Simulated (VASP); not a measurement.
# YB26As27 (a cell with a defect) in VASP: relaxation of the atoms with PBE

Aim: the relaxation of the atoms of YB26As27 (a cell with a defect) with PBE.

Program: VASP 6.6.1. These are calculated values, not measurements. Logs are shortened: lines on timing, memory, paths and dates and some standing lists are left out, and cuts for length are marked.

**1. The cell of the first run**

The cell holds a defect, 54 atoms: a = 10.134 Å, b = 10.134 Å, c = 10.134 Å, α = 60.00°, β = 60.00°, γ = 60.00°.

**2. Relaxation of the atoms, PBE**

File INCAR:

```
  ALGO = Normal
  EDIFF = 1E-6
  EDIFFG = -0.03
  ENCUT = 520
  GGA = PE
  IBRION = 2
  ISIF = 2
  ISMEAR = -1
  LASPH = T
  LCHARG = F
  LREAL = Auto
  LUSENCCL = F
  LWAVE = F
  NELM = 80
  NSW = 60
  PREC = Accurate
  SIGMA = 0.01
```

File KPOINTS:

```
k-points
0
Gamma
  2 2 2
```

File POSCAR:

```
YB26As27
1.0
    0.0000000000      7.1655000000      7.1655000000
    7.1655000000      0.0000000000      7.1655000000
    7.1655000000      7.1655000000      0.0000000000
Y B As
1 26 27
Direct
    0.0000000000      0.0000000000      0.0000000000
    0.0000000000      0.0000000000      0.3333333333
    0.0000000000      0.0000000000      0.6666666667
    0.0000000000      0.3333333333      0.0000000000
    0.0000000000      0.3333333333      0.3333333333
    0.0000000000      0.3333333333      0.6666666667
    0.0000000000      0.6666666667      0.0000000000
    0.0000000000      0.6666666667      0.3333333333
    0.0000000000      0.6666666667      0.6666666667
    0.3333333333      0.0000000000      0.0000000000
    0.3333333333      0.0000000000      0.3333333333
    0.3333333333      0.0000000000      0.6666666667
    0.3333333333      0.3333333333      0.0000000000
    0.3333333333      0.3333333333      0.3333333333
    0.3333333333      0.3333333333      0.6666666667
    0.3333333333      0.6666666667      0.0000000000
    0.3333333333      0.6666666667      0.3333333333
    0.3333333333      0.6666666667      0.6666666667
    0.6666666667      0.0000000000      0.0000000000
    0.6666666667      0.0000000000      0.3333333333
    0.6666666667      0.0000000000      0.6666666667
    0.6666666667      0.3333333333      0.0000000000
    0.6666666667      0.3333333333      0.3333333333
    0.6666666667      0.3333333333      0.6666666667
    0.6666666667      0.6666666667      0.0000000000
    0.6666666667      0.6666666667      0.3333333333
    0.6666666667      0.6666666667      0.6666666667
    0.0833333333      0.0833333333      0.0833333333
    0.0833333333      0.0833333333      0.4166666667
    0.0833333333      0.0833333333      0.7500000000
    0.0833333333      0.4166666667      0.0833333333
    0.0833333333      0.4166666667      0.4166666667
    0.0833333333      0.4166666667      0.7500000000
    0.0833333333      0.7500000000      0.0833333333
    0.0833333333      0.7500000000      0.4166666667
    0.0833333333      0.7500000000      0.7500000000
    0.4166666667      0.0833333333      0.0833333333
    0.4166666667      0.0833333333      0.4166666667
    0.4166666667      0.0833333333      0.7500000000
    0.4166666667      0.4166666667      0.0833333333
    0.4166666667      0.4166666667      0.4166666667
    0.4166666667      0.4166666667      0.7500000000
    0.4166666667      0.7500000000      0.0833333333
    0.4166666667      0.7500000000      0.4166666667
    0.4166666667      0.7500000000      0.7500000000
    0.7500000000      0.0833333333      0.0833333333
    0.7500000000      0.0833333333      0.4166666667
    0.7500000000      0.0833333333      0.7500000000
    0.7500000000      0.4166666667      0.0833333333
    0.7500000000      0.4166666667      0.4166666667
    0.7500000000      0.4166666667      0.7500000000
    0.7500000000      0.7500000000      0.0833333333
    0.7500000000      0.7500000000      0.4166666667
    0.7500000000      0.7500000000      0.7500000000
```

Potentials or basis: VASP PAW PBE potentials, release 64 (Y_sv, B, As).

On the command line:

```bash
cat potpaw_PBE.64/Y_sv/POTCAR potpaw_PBE.64/B/POTCAR potpaw_PBE.64/As/POTCAR > POTCAR
mpirun -np 1 vasp_std > vasp.out
```

OUTCAR:

```text
EDIFF = 1E-6
   EDIFFG = -0.03
   ENCUT = 520
   GGA = PE
   IBRION = 2
   ISIF = 2
   ISMEAR = -1
   LASPH = T
   LREAL = Auto
   NELM = 80
   NSW = 60
   PREC = Accurate

 ion  position               nearest neighbor table
   1  0.000  0.000  0.000-  28 2.07  30 2.07  34 2.07  46 2.07
   2  0.000  0.000  0.333-  28 2.07  29 2.07  35 2.07  47 2.07
   3  0.000  0.000  0.667-  30 2.07  29 2.07  36 2.07  48 2.07
   4  0.000  0.333  0.000-  28 2.07  31 2.07  33 2.07  49 2.07
   5  0.000  0.333  0.333-  29 2.07  31 2.07  50 2.07  32 2.07
   6  0.000  0.333  0.667-  30 2.07  32 2.07  33 2.07  51 2.07
[... 46 lines left out ...]
  53  0.750  0.750  0.417-   8 2.07  20 2.07  26 2.07  27 2.07
  54  0.750  0.750  0.750-  27 2.07  21 2.07  25 2.07   9 2.07

  LATTYP: Found a face centered cubic cell.
 ALAT       =    14.3310000000

  Lattice vectors:

 A1 = (   0.0000000000,   7.1655000000,   7.1655000000)
 A2 = (   7.1655000000,   0.0000000000,   7.1655000000)
 A3 = (   7.1655000000,   7.1655000000,   0.0000000000)

Analysis of symmetry for initial positions (statically):
=====================================================================
 Subroutine PRICEL returns:
 Original cell was already a primitive cell.

 Routine SETGRP: Setting up the symmetry group for a
 face centered cubic supercell.

 Subroutine GETGRP returns: Found 24 space group operations
 (whereof 24 operations were pure point group operations)
 out of a pool of 48 trial point group operations.

The static configuration has the point symmetry T_d .

Analysis of symmetry for dynamics (positions and initial velocities):
=====================================================================
 Subroutine PRICEL returns:
 Original cell was already a primitive cell.

 Routine SETGRP: Setting up the symmetry group for a
 face centered cubic supercell.

 Subroutine GETGRP returns: Found 24 space group operations
 (whereof 24 operations were pure point group operations)
 out of a pool of 48 trial point group operations.

The dynamic configuration has the point symmetry T_d .

 Subroutine INISYM returns: Found 24 space group operations
 (whereof 24 operations are pure point group operations),
 and found     1 'primitive' translations

----------------------------------------------------------------------------------------

                                     Primitive cell

  volume of cell :     735.8165

  direct lattice vectors                    reciprocal lattice vectors
     0.000000000  7.165500000  7.165500000    -0.069778801  0.069778801  0.069778801
     7.165500000  0.000000000  7.165500000     0.069778801 -0.069778801  0.069778801
     7.165500000  7.165500000  0.000000000     0.069778801  0.069778801 -0.069778801

  length of vectors
    10.133547281 10.133547281 10.133547281     0.120860429  0.120860429  0.120860429

  position of ions in fractional coordinates (direct lattice)
     0.000000000  0.000000000  0.000000000
     0.000000000  0.000000000  0.333333333
     0.000000000  0.000000000  0.666666667
     0.000000000  0.333333333  0.000000000
     0.000000000  0.333333333  0.333333333
     0.000000000  0.333333333  0.666666667
[... 46 lines left out ...]
     0.750000000  0.750000000  0.416666667
     0.750000000  0.750000000  0.750000000

  ion indices of the primitive-cell ions
   primitive index   ion index
                 1           1
                 2           2
                 3           3
                 4           4
                 5           5
                 6           6
[... 46 lines left out ...]
                53          53
                54          54

----------------------------------------------------------------------------------------

 KPOINTS: k-points

Automatic generation of k-mesh.
 Grid dimensions read from file:
 generate k-points for:    2    2    2

 Generating k-lattice:

  Cartesian coordinates                     Fractional coordinates (reciprocal lattice)
    -0.034889401  0.034889401  0.034889401     0.500000000  0.000000000  0.000000000
     0.034889401 -0.034889401  0.034889401     0.000000000  0.500000000  0.000000000
     0.034889401  0.034889401 -0.034889401     0.000000000  0.000000000  0.500000000

  Length of vectors
     0.060430214  0.060430214  0.060430214

  Shift w.r.t. Gamma in fractional coordinates (k-lattice)
     0.000000000  0.000000000  0.000000000

 Subroutine IBZKPT returns following result:
 ===========================================

 Found      3 irreducible k-points:

 Following reciprocal coordinates:
            Coordinates               Weight
  0.000000  0.000000  0.000000      1.000000
  0.500000  0.000000  0.000000      4.000000
  0.500000  0.500000  0.000000      3.000000
   k-points           NKPTS =      3   k-points in BZ     NKDIM =      3   number of bands    NBANDS=    140
   number of dos      NEDOS =    301   number of ions     NIONS =     54
   total plane-waves  NPLWV = 512000
   dimension x,y,z NGX =    80 NGY =   80 NGZ =   80
   dimension x,y,z NGXF=   160 NGYF=  160 NGZF=  160
   ions per type =               1  26  27
   NGX,Y,Z   is equivalent  to a cutoff of  13.12, 13.12, 13.12 a.u.
   NGXF,Y,Z  is equivalent  to a cutoff of  26.25, 26.25, 26.25 a.u.
 SYSTEM =  unknown system
   PREC   = accura    normal or accurate (medium, high low for compatibility)
   ISTART =      0    job   : 0-new  1-cont  2-samecut
   ICHARG =      2    charge: 1-file 2-atom 10-const
   ISPIN  =      1    spin polarized calculation?
   LNONCOLLINEAR =      F non collinear calculations
   LSORBIT =      F    spin-orbit coupling
   LASPH  =      T    aspherical Exc in radial PAW
   ENCUT  =  520.0 eV  38.22 Ry    6.18 a.u.  18.84 18.84 18.84*2*pi/ulx,y,z
   NELM   =     80;   NELMIN=  2; NELMDL= -5     # of ELM steps
   EDIFF  = 0.1E-05   stopping-criterion for ELM
   LREAL  =      T    real-space projection
   EDIFFG = -.3E-01   stopping-criterion for IOM
   NSW    =     60    number of steps for IOM
   IBRION =      2    ionic relax: 0-MD 1-quasi-New 2-CG
   NFREE  =      1    steps in history (QN), initial steepest desc. (CG)
   ISIF   =      2    stress and relaxation
   ISYM   =      2    0-nonsym 1-usesym 2-fastsym
   POTIM  = 0.5000    time-step for ionic-motion
   TEBEG  =    0.0;   TEEND  =   0.0 temperature during run
   PSTRESS=    0.0 pullay stress
   NELECT =     224.0000    total number of electrons
   NUPDOWN=      -1.0000    fix difference up-down
   EMIN   =  10.00;   EMAX   =-10.00  energy-range for DOS
   EFERMI =   0.00;   METHOD = LEGACY
   ISMEAR =    -1;   SIGMA  =   0.01  broadening in eV -4-tet -1-fermi 0-gaus
   EFERMI_NEDOS =   21; number of points for ismear=-14 and -15
   IALGO  =     38    algorithm
   IMIX   =      4    mixing-type and parameters
     AMIX     =   0.40;   BMIX     =  1.00
     AMIX_MAG =   1.60;   BMIX_MAG =  1.00
  volume/ion in A,a.u.               =      13.63        91.95
  Fermi-wavevector in a.u.,A,eV,Ry     =   1.101288  2.081133 16.501633  1.212836
  Thomas-Fermi vector in A             =   2.237713
   LORBIT       =      0    0 simple, 1 ext, 2 COOP (PROOUT), +10 PAW based schemes
   GGA     = PE    functional components
   LHFCALC =     F    Hartree Fock is set to
   AEXX    =    0.0000 exact exchange contribution
   IVDW    =     0    specifies the selected vdW correction
   LEPSILON=     F    determine dielectric tensor
   LRPA    =     F    only Hartree local field effects (RPA)
 conjugate gradient relaxation of ions
 non-spin polarized calculation
  energy-cutoff  :      520.00
  volume of cell :      735.82
 maximum number of plane-waves:     19902
 NGX is ok and might be reduce to    80

--------------------------------------- Ionic step        1  -------------------------------------------

 number of electron     223.9999998 magnetization

 Free energy of the ion-electron system (eV)
  ---------------------------------------------------
  ext. energy  EPLUGINS =         0.00000000
  ---------------------------------------------------
  free energy    TOTEN  =      -291.35391784 eV

  energy without entropy =     -291.35391784  energy(sigma->0) =     -291.35391784

------------------------ aborting loop because EDIFF is reached ----------------------------------------

  FORCE on cell =-STRESS in cart. coord.  units (eV):
  Direction    XX          YY          ZZ          XY          YZ          ZX
  --------------------------------------------------------------------------------------
  -------------------------------------------------------------------------------------
  Total       60.5534404     60.5534404     60.5534404     -0.0000000     -0.0000000     -0.0000000
  in kB      131.8499316    131.8499316    131.8499316     -0.0000000     -0.0000000     -0.0000000
  external PRESSURE =     131.8499316 kB  Pullay stress =       0.0000000 kB
[... 689 lines left out ...]
  energy  without entropy=     -301.9058216176  energy(sigma->0) =     -301.90582162

--------------------------------------- Ionic step        9  -------------------------------------------

 number of electron     223.9999998 magnetization

 Free energy of the ion-electron system (eV)
  ---------------------------------------------------
  ext. energy  EPLUGINS =         0.00000000
  ---------------------------------------------------
  free energy    TOTEN  =      -301.90617734 eV

  energy without entropy =     -301.90617734  energy(sigma->0) =     -301.90617734

 E-fermi :   6.7398     XC(G=0): -10.6655

 val. band max:        6.4870861058   @ k =   0.5000   0.5000   0.0000
 cond. band min:       7.3731544606   @ k =   0.0000   0.0000   0.0000
 fundamental gap:      0.8860683547
 Fermi energy:         6.7397598488

 k-point     1 :       0.0000    0.0000    0.0000
  band No.  band energies     occupation
      1     -35.1628      2.00000
      2     -15.4935      2.00000
      3     -15.4935      2.00000
      4     -15.4935      2.00000
      5      -9.2215      2.00000
      6      -7.6408      2.00000
[... 116 lines left out ...]
    123       8.3652      0.00000
    124       8.5752      0.00000

 k-point     2 :       0.5000    0.0000    0.0000
  band No.  band energies     occupation
      1     -35.1628      2.00000
      2     -15.4935      2.00000
      3     -15.4935      2.00000
      4     -15.4935      2.00000
      5      -8.8164      2.00000
      6      -8.7224      2.00000
[... 116 lines left out ...]
    123       8.9264      0.00000
    124       8.9264      0.00000

 k-point     3 :       0.5000    0.5000    0.0000
  band No.  band energies     occupation
      1     -35.1628      2.00000
      2     -15.4935      2.00000
      3     -15.4935      2.00000
      4     -15.4935      2.00000
      5      -8.6827      2.00000
      6      -8.5564      2.00000
[... 116 lines left out ...]
    123       9.2088      0.00000
    124       9.2234      0.00000
 [bands above 124 left out]

------------------------ aborting loop because EDIFF is reached ----------------------------------------

  FORCE on cell =-STRESS in cart. coord.  units (eV):
  Direction    XX          YY          ZZ          XY          YZ          ZX
  --------------------------------------------------------------------------------------
  -------------------------------------------------------------------------------------
  Total       42.3842949     42.3842949     42.3842949      0.0000000     -0.0000000      0.0000000
  in kB       92.2881730     92.2881730     92.2881730      0.0000000     -0.0000000      0.0000000
  external PRESSURE =      92.2881730 kB  Pullay stress =       0.0000000 kB
[... 69 lines left out ...]
  FREE ENERGIE OF THE ION-ELECTRON SYSTEM (eV)
  ---------------------------------------------------
  free  energy   TOTEN  =      -301.9061773400 eV

  energy  without entropy=     -301.9061773400  energy(sigma->0) =     -301.90617734

 reached required accuracy - stopping structural energy minimisation
```

Run time: 9.6 min. Hardware: 1 × NVIDIA H100 80GB with 1 thread of AMD EPYC 7R13 (Zen 3), shared host; peak memory 1.9 GiB.

Results:

* Free energy: -301.9062 eV
* Energy gained by relaxing: 195.4 meV/atom
* Ionic steps: 9
* Pressure after relaxing: 9.2 GPa
* Largest force after relaxing: 0.011 eV/Å
* Band gap on the k mesh: 0.89 eV

Forces in eV/Å, atoms in the order of the input:
```
Y    0.000  0.000  0.000
B    0.002  0.002  0.008
B   -0.002 -0.002  0.008
B    0.002  0.008  0.002
B    0.006 -0.006 -0.006
B   -0.008 -0.002  0.002
B   -0.002  0.008 -0.002
B   -0.008  0.002 -0.002
B    0.000  0.000  0.000
B    0.008  0.002  0.002
B   -0.006  0.006 -0.006
B   -0.002 -0.008  0.002
B   -0.006 -0.006  0.006
B    0.006  0.006  0.006
B    0.000  0.000  0.010
B   -0.002  0.002 -0.008
B    0.000  0.010  0.000
B   -0.010  0.000  0.000
B    0.008 -0.002 -0.002
B    0.002 -0.008 -0.002
B    0.000  0.000  0.000
B    0.002 -0.002 -0.008
B    0.010  0.000  0.000
B    0.000 -0.010  0.000
B    0.000  0.000  0.000
B    0.000  0.000 -0.010
B    0.000  0.000  0.000
As   0.001  0.001  0.001
As   0.000  0.000  0.003
As  -0.001 -0.001  0.001
As   0.000  0.003  0.000
As  -0.003  0.000  0.000
As   0.004 -0.004  0.001
As  -0.001  0.001 -0.001
As   0.004  0.001 -0.004
As  -0.001 -0.004 -0.004
As   0.003  0.000  0.000
As   0.000 -0.003  0.000
As  -0.004  0.004  0.001
As   0.000  0.000 -0.003
As  -0.003 -0.003 -0.003
As   0.003  0.003 -0.003
As  -0.004  0.001  0.004
As   0.003 -0.003  0.003
As  -0.001  0.004  0.004
As   0.001 -0.001 -0.001
As   0.001  0.004 -0.004
As  -0.004 -0.001 -0.004
As   0.001 -0.004  0.004
As  -0.003  0.003  0.003
As   0.004 -0.001  0.004
As  -0.004 -0.004 -0.001
As   0.004  0.004 -0.001
As   0.000  0.000  0.000
```

Step by step:
| step | energy change (eV) | largest force (eV/Å) | pressure (GPa) |
| --- | --- | --- | --- |
| 1 | 0.0000 | 14.0464 | 13.18 |
| 2 | -8.9766 | 2.4375 | 8.86 |
| 3 | -10.2880 | 0.8649 | 9.32 |
| 4 | -10.2888 | 0.8690 | 9.29 |
| 5 | -10.5363 | 0.1896 | 9.25 |
| 6 | -10.5380 | 0.1601 | 9.24 |
| 7 | -10.5514 | 0.0316 | 9.23 |
| 8 | -10.5519 | 0.0344 | 9.23 |
| 9 | -10.5523 | 0.0111 | 9.23 |
